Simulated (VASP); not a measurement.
# TiAu (C2/m) in VASP: single point with PBEsol

Aim: the single point of TiAu with PBEsol.

All numbers are computed with VASP 6.6.1; they aren't measurements. Logs are shortened: lines on timing, memory, paths and dates and some standing lists are left out, and cuts for length are marked.

### 1 The cell of the first run

The structure is monoclinic, space group C2/m (No. 12). The conventional cell has a = 4.967 Å, b = 2.868 Å, c = 18.897 Å, α = 90.00°, β = 94.33°, γ = 90.00°. Within 3.8 Å of Ti (site symmetry m) lie 9 Ti at 2.87 Å and 3 Au at 2.87 to 2.90 Å. Ti (site symmetry m) has 12 Ti at 2.87 Å within 3.8 Å. Within 3.8 Å of Au (site symmetry m) lie 9 Au at 2.87 to 2.92 Å and 3 Ti at 2.87 to 2.90 Å. Au (site symmetry m) has 12 Au at 2.87 to 2.92 Å within 3.8 Å.

### 2 Single point, PBEsol

File INCAR:

```
PREC = Accurate ; ENCUT = 400
EDIFF = 1E-6 ; ISMEAR = 0
SIGMA = 0.1 ; LREAL = False
LASPH = True ; NELM = 120
ALGO = Normal ; ISIF = 2
LWAVE = False ; LCHARG = True
GGA = PS ; LELF = True
LVHAR = True ; NBANDS = 56
GGA_COMPAT = False
```

File KPOINTS:

```
regular mesh
0
Gamma
  12 12 2
```

File POSCAR:

```
TiAu
1.0
    2.8679136055      0.0000000000      0.0000000000
   -1.4339568027      2.4836860382      0.0000000000
   11.6687876437      6.7369776872     18.8425093816
Ti Au
4 4
Direct
    0.5227106991      0.2613553496      0.0265357437
    0.5151907861      0.2575953930      0.1508101493
    0.5076708731      0.2538354365      0.2750845549
    0.5001509600      0.2500754800      0.3993589605
    0.5001509600      0.2500754800      0.5243589605
    0.5076708731      0.2538354365      0.6500845549
    0.5151907861      0.2575953930      0.7758101493
    0.5227106991      0.2613553496      0.9015357437
```

Potentials or basis: VASP PAW PBE potentials, release 64 (Ti_sv, Au).

Run with:

```
cat potpaw_PBE.64/Ti_sv/POTCAR potpaw_PBE.64/Au/POTCAR > POTCAR
mpirun -np 1 vasp_std > vasp.out
```

OUTCAR:

```text
PREC = Accurate
   ENCUT = 400
   EDIFF = 1E-6
   ISMEAR = 0
   LREAL = False
   LASPH = True
   NELM = 120
   ISIF = 2
   GGA = PS

 ion  position               nearest neighbor table
   1  0.523  0.261  0.027-   2 2.87   2 2.87   2 2.87   8 2.87   8 2.87   8 2.90
   2  0.515  0.258  0.151-   1 2.87   3 2.87   3 2.87   1 2.87   1 2.87   3 2.87
   3  0.508  0.254  0.275-   2 2.87   4 2.87   4 2.87   2 2.87   2 2.87   4 2.87
   4  0.500  0.250  0.399-   3 2.87   3 2.87   3 2.87   5 2.87   5 2.87   5 2.90
   5  0.500  0.250  0.524-   4 2.87   4 2.87   6 2.87   6 2.87   4 2.90   6 2.92
   6  0.508  0.254  0.650-   5 2.87   7 2.87   5 2.87   7 2.87   7 2.92   5 2.92
   7  0.515  0.258  0.776-   8 2.87   6 2.87   6 2.87   8 2.87   6 2.92   8 2.92
   8  0.523  0.261  0.902-   1 2.87   1 2.87   7 2.87   7 2.87   1 2.90   7 2.92

  LATTYP: Found a base centered monoclinic cell.
 ALAT       =     4.9673720765
 B/A-ratio  =     0.5773502692
 C/A-ratio  =     3.8041352723
 COS(beta)  =    -0.0755778411

  Lattice vectors:

 A1 = (   2.8679136055,   0.0000000000,   0.0000000000)
 A2 = (   1.4339568028,   2.4836860382,   0.0000000000)
 A3 = (  -1.2368235812,  -0.7140804274,  18.8425093816)

Analysis of symmetry for initial positions (statically):
=====================================================================
 Subroutine PRICEL returns:
 Original cell was already a primitive cell.

 Routine SETGRP: Setting up the symmetry group for a
 base centered monoclinic supercell.

 Subroutine GETGRP returns: Found  4 space group operations
 (whereof  2 operations were pure point group operations)
 out of a pool of  4 trial point group operations.

The static configuration has the point symmetry C_1h.
 The point group associated with its full space group is C_2h.

Analysis of symmetry for dynamics (positions and initial velocities):
=====================================================================
 Subroutine PRICEL returns:
 Original cell was already a primitive cell.

 Routine SETGRP: Setting up the symmetry group for a
 base centered monoclinic supercell.

 Subroutine GETGRP returns: Found  4 space group operations
 (whereof  2 operations were pure point group operations)
 out of a pool of  4 trial point group operations.

The dynamic configuration has the point symmetry C_1h.
 The point group associated with its full space group is C_2h.

 Subroutine INISYM returns: Found  4 space group operations
 (whereof  2 operations are pure point group operations),
[... 113 lines left out ...]
   NFREE  =      0    steps in history (QN), initial steepest desc. (CG)
   ISIF   =      2    stress and relaxation
   ISYM   =      2    0-nonsym 1-usesym 2-fastsym
   POTIM  = 0.5000    time-step for ionic-motion
   TEBEG  =    0.0;   TEEND  =   0.0 temperature during run
   PSTRESS=    0.0 pullay stress
   NELECT =      92.0000    total number of electrons
   NUPDOWN=      -1.0000    fix difference up-down
   EMIN   =  10.00;   EMAX   =-10.00  energy-range for DOS
   EFERMI =   0.00;   METHOD = LEGACY
   ISMEAR =     0;   SIGMA  =   0.10  broadening in eV -4-tet -1-fermi 0-gaus
   EFERMI_NEDOS =   21; number of points for ismear=-14 and -15
   IALGO  =     38    algorithm
   IMIX   =      4    mixing-type and parameters
     AMIX     =   0.40;   BMIX     =  1.00
     AMIX_MAG =   1.60;   BMIX_MAG =  1.00
  volume/ion in A,a.u.               =      16.78       113.22
  Fermi-wavevector in a.u.,A,eV,Ry     =   1.443456  2.727737 28.348633  2.083566
  Thomas-Fermi vector in A             =   2.561862
   LORBIT       =      0    0 simple, 1 ext, 2 COOP (PROOUT), +10 PAW based schemes
   GGA     = PS    functional components
   LHFCALC =     F    Hartree Fock is set to
   AEXX    =    0.0000 exact exchange contribution
   IVDW    =     0    specifies the selected vdW correction
   LEPSILON=     F    determine dielectric tensor
   LRPA    =     F    only Hartree local field effects (RPA)
 non-spin polarized calculation
 Gauss-broadening in eV      SIGMA  =   0.10
  energy-cutoff  :      400.00
  volume of cell :      134.22
 maximum number of plane-waves:      2470
   NGX =  9   NGY =  9   NGZ = 75

 number of electron      92.0000000 magnetization

 Free energy of the ion-electron system (eV)
  ---------------------------------------------------
  ext. energy  EPLUGINS =         0.00000000
  ---------------------------------------------------
  free energy    TOTEN  =       -49.55456498 eV

  energy without entropy =      -49.51204798  energy(sigma->0) =      -49.53330648

 E-fermi :   9.1074     XC(G=0): -12.3913

 val. band max:        9.1070407276   @ k =   0.3333   0.3333   0.5000
 cond. band min:       9.1076254309   @ k =   0.3333   0.3333   0.0000
 fundamental gap:      0.0005847033
 Fermi energy:         9.1074221124

 k-point     1 :       0.0000    0.0000    0.0000
  band No.  band energies     occupation
      1     -47.5368      2.00000
      2     -47.5357      2.00000
      3     -47.2675      2.00000
      4     -47.1941      2.00000
      5     -24.0783      2.00000
      6     -24.0043      2.00000
[... 1405 lines left out ...]
     55      11.3041      0.00000
     56      11.9848      0.00000

 [... further k-points ...]

------------------------ aborting loop because EDIFF is reached ----------------------------------------

  FORCE on cell =-STRESS in cart. coord.  units (eV):
  Direction    XX          YY          ZZ          XY          YZ          ZX
  --------------------------------------------------------------------------------------
  -------------------------------------------------------------------------------------
  Total        0.8747104      1.0727847     -3.0987783     -0.1715374     -0.1661961     -0.2878603
  in kB       10.4417520     12.8062404    -36.9912993     -2.0477070     -1.9839468     -3.4362985
  external PRESSURE =      -4.5811023 kB  Pullay stress =       0.0000000 kB

 VOLUME and BASIS-vectors are now :
 -----------------------------------------------------------------------------
  energy-cutoff  :      400.00
  volume of cell :      134.22
      direct lattice vectors                 reciprocal lattice vectors
     2.867913606  0.000000000  0.000000000     0.348685539  0.201313690 -0.287911935
    -1.433956803  2.483686038  0.000000000     0.000000000  0.402627379 -0.143955968
    11.668787644  6.736977687 18.842509382     0.000000000  0.000000000  0.053071487

 POSITION                                       TOTAL-FORCE (eV/Angst)
 -----------------------------------------------------------------------------------
      1.43396      0.82790      0.50000        -0.023414     -0.013518     -0.285640
      2.86791      1.65579      2.84164         0.001462      0.000844     -0.247585
      4.30187      2.48369      5.18328        -0.001462     -0.000844      0.247585
      5.73583      3.31158      7.52492         0.023414      0.013518      0.285640
      7.19443      4.15370      9.88024         0.004214      0.002433     -0.763626
      8.67767      5.01005     12.24922        -0.002658     -0.001535      0.068847
     10.16091      5.86640     14.61821         0.002658      0.001535     -0.068847
     11.64415      6.72275     16.98720        -0.004214     -0.002433      0.763626
 -----------------------------------------------------------------------------------
    total drift:                                0.000003      0.000002     -0.000028

  FREE ENERGIE OF THE ION-ELECTRON SYSTEM (eV)
  ---------------------------------------------------
  free  energy   TOTEN  =       -49.5545649842 eV

  energy  without entropy=      -49.5120479786  energy(sigma->0) =      -49.53330648
```

OSZICAR:

```text
N       E                     dE             d eps       ncg     rms          rms(c)
DAV:   1     0.103586663589E+04    0.10359E+04   -0.38657E+04  9640   0.162E+03
[... 14 lines left out ...]
DAV:  16    -0.495596356866E+02   -0.12834E-02   -0.77023E-03 11688   0.458E-01    0.527E-01
DAV:  17    -0.495549367780E+02    0.46989E-02   -0.17258E-02 13912   0.623E-01    0.230E-01
DAV:  18    -0.495547408586E+02    0.19592E-03   -0.82712E-04 13536   0.161E-01    0.141E-01
DAV:  19    -0.495545947729E+02    0.14609E-03   -0.40937E-04 14416   0.123E-01    0.660E-02
DAV:  20    -0.495545761797E+02    0.18593E-04   -0.70645E-05 13168   0.433E-02    0.546E-02
DAV:  21    -0.495545647231E+02    0.11457E-04   -0.32726E-05 11600   0.223E-02    0.209E-02
DAV:  22    -0.495545649842E+02   -0.26113E-06   -0.42648E-06  9064   0.111E-02
   1 F= -.49554565E+02 E0= -.49533306E+02  d E =-.425170E-01
```

stdout:

```text
POSCAR found type information on POSCAR TiAu
 POSCAR found :  2 types and       8 ions
 scaLAPACK will be used
 -----------------------------------------------------------------------------
|                                                                             |
|                                                                             |
|     You enforced a specific xc type in the INCAR file but a different       |
|     I HOPE YOU KNOW WHAT YOU ARE DOING!                                     |
|                                                                             |
 -----------------------------------------------------------------------------

 LDA part: xc-table for (Slater+PW92), standard interpolation
 POSCAR, INCAR and KPOINTS ok, starting setup
 FFT: planning ... GRIDC
 FFT: planning ... GRID_SOFT
 FFT: planning ... GRID
 WAVECAR not read
 entering main loop
```

It took 19 min on 1 thread of Oxide Virtual Turin-like, shared host; peak memory 0.44 GiB.

What came out:

```yaml
Free_energy: -49.5546 eV
Pressure: -0.5 GPa
Largest_force: 0.764 eV/Å
Band_gap_on_the_k_mesh: zero (bands 46 and 47 overlap by 0.73 eV)
```

Forces in eV/Å, atoms in the order of the input:
```
Ti  -0.023 -0.014 -0.286
Ti   0.001  0.001 -0.248
Ti  -0.001 -0.001  0.248
Ti   0.023  0.014  0.286
Au   0.004  0.002 -0.764
Au  -0.003 -0.002  0.069
Au   0.003  0.002 -0.069
Au  -0.004 -0.002  0.764
```

Caveat: the PAW data sets were made with another functional, which shifts forces and pressure a little; spin-orbit coupling is left out, which moves the levels of the heavy elements.
